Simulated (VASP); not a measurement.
# Sb (Im-3m) in VASP: single point with PBEsol

Aim: the single point of Sb with PBEsol.

Everything below comes from runs of VASP 6.6.1. Logs are shortened: lines on timing, memory, paths and dates and some standing lists are left out, and cuts for length are marked.

### Step 1. The cell of the first run

Symmetry: Im-3m, No. 229, cubic system. Conventional cell: a = 3.743 Å, b = 3.743 Å, c = 3.743 Å, α = 90.00°, β = 90.00°, γ = 90.00°. Sb (site symmetry m-3m) has 14 Sb at 3.24 to 3.74 Å within 4.3 Å.

This isn't the form of Sb at room conditions, which is rhombohedral.

### Step 2. Single point, PBEsol

File INCAR:

```
SYSTEM = Sb
PREC = Accurate
ENCUT = 500
EDIFF = 1E-6
ISMEAR = 0
SIGMA = 0.15
LREAL = .False.
LASPH = .True.
NELM = 120
ALGO = Normal
ISIF = 2
LWAVE = .False.
LCHARG = .True.
GGA = PS
LELF = .True.
LVHAR = .True.
NBANDS = 8
GGA_COMPAT = .False.
```

File KPOINTS:

```
Automatic mesh
0
Gamma
  20 20 20
  0 0 0
```

File POSCAR:

```
Sb
1.0
   -1.8713408863      1.8713408863      1.8713408863
    1.8713408863     -1.8713408863      1.8713408863
    1.8713408863      1.8713408863     -1.8713408863
Sb
1
Direct
    0.0000000000      0.0000000000      0.0000000000
```

Potentials or basis: VASP PAW PBE potentials, release 64 (Sb).

The run is started by

```
$ cat potpaw_PBE.64/Sb/POTCAR > POTCAR
$ mpirun -np 1 vasp_std > vasp.out
```

OUTCAR:

```text
SYSTEM = Sb
   PREC = Accurate
   ENCUT = 500
   EDIFF = 1E-6
   ISMEAR = 0
   LREAL = .False.
   LASPH = .True.
   NELM = 120
   ISIF = 2
   GGA = PS

 ion  position               nearest neighbor table
   1  0.000  0.000  0.000-

  LATTYP: Found a body centered cubic cell.
 ALAT       =     3.7426817726

  Lattice vectors:

 A1 = (  -1.8713408863,   1.8713408863,   1.8713408863)
 A2 = (   1.8713408863,  -1.8713408863,   1.8713408863)
 A3 = (   1.8713408863,   1.8713408863,  -1.8713408863)

Analysis of symmetry for initial positions (statically):
=====================================================================
 Subroutine PRICEL returns:
 Original cell was already a primitive cell.

 Routine SETGRP: Setting up the symmetry group for a
 body centered cubic supercell.

 Subroutine GETGRP returns: Found 48 space group operations
 (whereof 48 operations were pure point group operations)
 out of a pool of 48 trial point group operations.

The static configuration has the point symmetry O_h .

Analysis of symmetry for dynamics (positions and initial velocities):
=====================================================================
 Subroutine PRICEL returns:
 Original cell was already a primitive cell.

 Routine SETGRP: Setting up the symmetry group for a
 body centered cubic supercell.

 Subroutine GETGRP returns: Found 48 space group operations
 (whereof 48 operations were pure point group operations)
 out of a pool of 48 trial point group operations.

The dynamic configuration has the point symmetry O_h .

 Subroutine INISYM returns: Found 48 space group operations
 (whereof 48 operations are pure point group operations),
 and found     1 'primitive' translations

----------------------------------------------------------------------------------------

                                     Primitive cell

  volume of cell :      26.2131

  direct lattice vectors                    reciprocal lattice vectors
    -1.871340886  1.871340886  1.871340886     0.000000000  0.267188092  0.267188092
     1.871340886 -1.871340886  1.871340886     0.267188092  0.000000000  0.267188092
     1.871340886  1.871340886 -1.871340886     0.267188092  0.267188092  0.000000000

  length of vectors
     3.241257493  3.241257493  3.241257493     0.377861023  0.377861023  0.377861023

  position of ions in fractional coordinates (direct lattice)
     0.000000000  0.000000000  0.000000000

  ion indices of the primitive-cell ions
   primitive index   ion index
                 1           1

----------------------------------------------------------------------------------------

 KPOINTS: Automatic mesh

Automatic generation of k-mesh.
 Grid dimensions read from file:
 generate k-points for:   20   20   20

 Generating k-lattice:

  Cartesian coordinates                     Fractional coordinates (reciprocal lattice)
     0.000000000  0.013359405  0.013359405     0.050000000  0.000000000  0.000000000
     0.013359405  0.000000000  0.013359405     0.000000000  0.050000000  0.000000000
     0.013359405  0.013359405  0.000000000     0.000000000  0.000000000  0.050000000

  Length of vectors
     0.018893051  0.018893051  0.018893051

  Shift w.r.t. Gamma in fractional coordinates (k-lattice)
     0.000000000  0.000000000  0.000000000

 Subroutine IBZKPT returns following result:
 ===========================================

 Found    256 irreducible k-points:

 Following reciprocal coordinates:
            Coordinates               Weight
  0.000000  0.000000  0.000000      1.000000
  0.050000  0.000000  0.000000     12.000000
  0.100000  0.000000  0.000000     12.000000
  0.150000  0.000000  0.000000     12.000000
  0.200000  0.000000  0.000000     12.000000
  0.250000  0.000000  0.000000     12.000000
[... 16 lines left out ...]
  0.200000  0.100000  0.000000     48.000000
  0.250000  0.100000  0.000000     48.000000
 [... further k-points ...]
   k-points           NKPTS =    256   k-points in BZ     NKDIM =    256   number of bands    NBANDS=      8
   number of dos      NEDOS =    301   number of ions     NIONS =      1
   total plane-waves  NPLWV =  13824
   dimension x,y,z NGX =    24 NGY =   24 NGZ =   24
   dimension x,y,z NGXF=    48 NGYF=   48 NGZF=   48
   ions per type =               1
   NGX,Y,Z   is equivalent  to a cutoff of  12.31, 12.31, 12.31 a.u.
   NGXF,Y,Z  is equivalent  to a cutoff of  24.62, 24.62, 24.62 a.u.
 SYSTEM =  Sb
   PREC   = accura    normal or accurate (medium, high low for compatibility)
   ISTART =      0    job   : 0-new  1-cont  2-samecut
   ICHARG =      2    charge: 1-file 2-atom 10-const
   ISPIN  =      1    spin polarized calculation?
   LNONCOLLINEAR =      F non collinear calculations
   LSORBIT =      F    spin-orbit coupling
   LASPH  =      T    aspherical Exc in radial PAW
   ENCUT  =  500.0 eV  36.75 Ry    6.06 a.u.   5.91  5.91  5.91*2*pi/ulx,y,z
   NELM   =    120;   NELMIN=  2; NELMDL= -5     # of ELM steps
   EDIFF  = 0.1E-05   stopping-criterion for ELM
   LREAL  =      F    real-space projection
   EDIFFG = 0.1E-04   stopping-criterion for IOM
   NSW    =      0    number of steps for IOM
   IBRION =     -1    ionic relax: 0-MD 1-quasi-New 2-CG
   NFREE  =      0    steps in history (QN), initial steepest desc. (CG)
   ISIF   =      2    stress and relaxation
   ISYM   =      2    0-nonsym 1-usesym 2-fastsym
   POTIM  = 0.5000    time-step for ionic-motion
   TEBEG  =    0.0;   TEEND  =   0.0 temperature during run
   PSTRESS=    0.0 pullay stress
   NELECT =       5.0000    total number of electrons
   NUPDOWN=      -1.0000    fix difference up-down
   EMIN   =  10.00;   EMAX   =-10.00  energy-range for DOS
   EFERMI =   0.00;   METHOD = LEGACY
   ISMEAR =     0;   SIGMA  =   0.15  broadening in eV -4-tet -1-fermi 0-gaus
   EFERMI_NEDOS =   21; number of points for ismear=-14 and -15
   IALGO  =     38    algorithm
   IMIX   =      4    mixing-type and parameters
     AMIX     =   0.40;   BMIX     =  1.00
     AMIX_MAG =   1.60;   BMIX_MAG =  1.00
  volume/ion in A,a.u.               =      26.21       176.89
  Fermi-wavevector in a.u.,A,eV,Ry     =   0.942378  1.780837 12.083018  0.888077
  Thomas-Fermi vector in A             =   2.069982
   LORBIT       =      0    0 simple, 1 ext, 2 COOP (PROOUT), +10 PAW based schemes
   GGA     = PS    functional components
   LHFCALC =     F    Hartree Fock is set to
   AEXX    =    0.0000 exact exchange contribution
   IVDW    =     0    specifies the selected vdW correction
   LEPSILON=     F    determine dielectric tensor
   LRPA    =     F    only Hartree local field effects (RPA)
 non-spin polarized calculation
 Gauss-broadening in eV      SIGMA  =   0.15
  energy-cutoff  :      500.00
  volume of cell :       26.21
 maximum number of plane-waves:       682
   NGX = 11   NGY = 11   NGZ = 11

 number of electron       4.9999999 magnetization

 Free energy of the ion-electron system (eV)
  ---------------------------------------------------
  ext. energy  EPLUGINS =         0.00000000
  ---------------------------------------------------
  free energy    TOTEN  =        -4.38980377 eV

  energy without entropy =       -4.38179990  energy(sigma->0) =       -4.38580184

 E-fermi :   8.6565     XC(G=0): -10.4475

 val. band max:        8.6447238251   @ k =  -0.4500   0.4500   0.3000
 cond. band min:       8.6699893561   @ k =   0.5000   0.5000   0.3000
 fundamental gap:      0.0252655310
 Fermi energy:         8.6565236342

 k-point     1 :       0.0000    0.0000    0.0000
  band No.  band energies     occupation
      1      -4.4127      2.00000
      2      14.3519      0.00000
      3      14.3519      0.00000
      4      14.3519      0.00000
      5      19.3585      0.00000
      6      19.3585      0.00000
      7      19.3585      0.00000
      8      20.4809      0.00000

 k-point     2 :       0.0500    0.0000    0.0000
  band No.  band energies     occupation
      1      -4.3590      2.00000
      2      13.9025      0.00000
      3      14.1601      0.00000
      4      14.3032      0.00000
      5      18.9339      0.00000
      6      18.9656      0.00000
      7      19.6078      0.00000
      8      20.1711      0.00000

 k-point     3 :       0.1000    0.0000    0.0000
  band No.  band energies     occupation
      1      -4.1978      2.00000
      2      12.7872      0.00000
      3      13.6800      0.00000
      4      14.1603      0.00000
      5      18.1802      0.00000
      6      18.2813      0.00000
      7      19.8441      0.00000
      8      20.2601      0.00000

 k-point     4 :       0.1500    0.0000    0.0000
  band No.  band energies     occupation
      1      -3.9301      2.00000
      2      11.3616      0.00000
      3      13.0731      0.00000
      4      13.9357      0.00000
      5      17.4435      0.00000
      6      17.6688      0.00000
      7      19.7111      0.00000
      8      20.5321      0.00000

 k-point     5 :       0.2000    0.0000    0.0000
  band No.  band energies     occupation
      1      -3.5572      2.00000
      2       9.8353      0.00000
      3      12.4486      0.00000
      4      13.6556      0.00000
      5      16.8161      0.00000
      6      17.1301      0.00000
      7      19.7831      0.00000
      8      20.8147      0.00000

 k-point     6 :       0.2500    0.0000    0.0000
  band No.  band energies     occupation
      1      -3.0825      2.00000
      2       8.3110      1.99888
      3      11.8664      0.00000
      4      13.3547      0.00000
      5      16.2972      0.00000
      6      16.6725      0.00000
      7      20.0397      0.00000
      8      21.1654      0.00000

 k-point     7 :       0.3000    0.0000    0.0000
  band No.  band energies     occupation
      1      -2.5121      2.00000
      2       6.8447      2.00000
      3      11.3603      0.00000
      4      13.0666      0.00000
      5      15.8811      0.00000
      6      16.2978      0.00000
      7      20.4508      0.00000
      8      21.5895      0.00000

 k-point     8 :       0.3500    0.0000    0.0000
  band No.  band energies     occupation
      1      -1.8601      2.00000
      2       5.4772      2.00000
      3      10.9506      0.00000
      4      12.8184      0.00000
      5      15.5628      0.00000
      6      16.0066      0.00000
      7      20.9844      0.00000
      8      22.0905      0.00000

 k-point     9 :       0.4000    0.0000    0.0000
  band No.  band energies     occupation
      1      -1.1612      2.00000
      2       4.2586      2.00000
      3      10.6501      0.00000
      4      12.6292      0.00000
      5      15.3383      0.00000
      6      15.7988      0.00000
      7      21.6021      0.00000
      8      22.6698      0.00000

 k-point    10 :       0.4500    0.0000    0.0000
  band No.  band energies     occupation
      1      -0.5168      2.00000
      2       3.2993      2.00000
      3      10.4668      0.00000
      4      12.5112      0.00000
      5      15.2048      0.00000
      6      15.6742      0.00000
      7      22.2295      0.00000
      8      23.3266      0.00000
[... 78 lines left out ...]
 k-point    18 :       0.3500    0.0500    0.0000
  band No.  band energies     occupation
      1      -1.4760      2.00000
      2       4.8764      2.00000
      3      10.5182      0.00000
      4      12.4208      0.00000
      5      15.6625      0.00000
      6      16.3324      0.00000
      7      20.8753      0.00000
      8      22.8469      0.00000

 k-point    19 :       0.4000    0.0500    0.0000
  band No.  band energies     occupation
      1      -0.7859      2.00000
      2       3.7722      2.00000
      3      10.2734      0.00000
      4      12.2608      0.00000
      5      15.4873      0.00000
      6      16.1772      0.00000
      7      21.5126      0.00000
      8      23.4230      0.00000

 k-point    20 :       0.4500    0.0500    0.0000
  band No.  band energies     occupation
      1      -0.2632      2.00000
      2       3.0407      2.00000
      3      10.1498      0.00000
      4      12.1789      0.00000
      5      15.4001      0.00000
      6      16.0989      0.00000
      7      22.1189      0.00000
      8      23.4337      0.00000

 k-point    21 :       0.1000    0.1000    0.0000
  band No.  band energies     occupation
      1      -3.7700      2.00000
      2      10.9087      0.00000
      3      12.4876      0.00000
      4      13.4652      0.00000
      5      17.5804      0.00000
      6      17.8522      0.00000
      7      19.5839      0.00000
      8      20.5543      0.00000

 k-point    22 :       0.1500    0.1000    0.0000
  band No.  band energies     occupation
      1      -3.3983      2.00000
      2       9.6511      0.00000
      3      11.6515      0.00000
      4      13.0935      0.00000
      5      17.1869      0.00000
      6      17.7592      0.00000
      7      19.5465      0.00000
      8      21.1671      0.00000

 k-point    23 :       0.2000    0.1000    0.0000
  band No.  band energies     occupation
      1      -2.9253      2.00000
      2       8.2801      1.99961
      3      10.9398      0.00000
      4      12.7329      0.00000
      5      16.7706      0.00000
      6      17.7151      0.00000
      7      19.4982      0.00000
      8      22.1074      0.00000

 k-point    24 :       0.2500    0.1000    0.0000
  band No.  band energies     occupation
      1      -2.3579      2.00000
      2       6.8985      2.00000
      3      10.3672      0.00000
      4      12.4037      0.00000
      5      16.4044      0.00000
      6      17.6300      0.00000
      7      19.6541      0.00000
      8      22.8155      0.00000

 [... further k-points ...]

------------------------ aborting loop because EDIFF is reached ----------------------------------------

  FORCE on cell =-STRESS in cart. coord.  units (eV):
  Direction    XX          YY          ZZ          XY          YZ          ZX
  --------------------------------------------------------------------------------------
  -------------------------------------------------------------------------------------
  Total       -0.1150213     -0.1150213     -0.1150213      0.0000000      0.0000000     -0.0000000
  in kB       -7.0302377     -7.0302377     -7.0302377      0.0000000      0.0000000     -0.0000000
  external PRESSURE =      -7.0302377 kB  Pullay stress =       0.0000000 kB

 VOLUME and BASIS-vectors are now :
 -----------------------------------------------------------------------------
  energy-cutoff  :      500.00
  volume of cell :       26.21
      direct lattice vectors                 reciprocal lattice vectors
    -1.871340886  1.871340886  1.871340886     0.000000000  0.267188092  0.267188092
     1.871340886 -1.871340886  1.871340886     0.267188092  0.000000000  0.267188092
     1.871340886  1.871340886 -1.871340886     0.267188092  0.267188092  0.000000000

 POSITION                                       TOTAL-FORCE (eV/Angst)
 -----------------------------------------------------------------------------------
      0.00000      0.00000      0.00000         0.000000      0.000000      0.000000
 -----------------------------------------------------------------------------------
    total drift:                                0.000000     -0.000000     -0.000000

  FREE ENERGIE OF THE ION-ELECTRON SYSTEM (eV)
  ---------------------------------------------------
  free  energy   TOTEN  =        -4.3898037688 eV

  energy  without entropy=       -4.3817999036  energy(sigma->0) =       -4.38580184
```

It took 21 s on 1 thread of Intel Xeon 8481C, shared host; peak memory 0.17 GiB.

What came out:

```yaml
Free_energy: -4.3898 eV
Pressure: -0.7 GPa
Band_gap_on_the_k_mesh: zero (an odd number of electrons rules out a gap without spin polarisation)
```

Caveat: the PAW data sets were made with another functional, which shifts forces and pressure a little; spin-orbit coupling is left out, which moves the levels of the heavy elements; an odd number of electrons without spin polarisation forces a metal; a magnetic or distorted state may lie lower.

The gap in the log of VASP goes by the Fermi energy; the results here count the filled bands.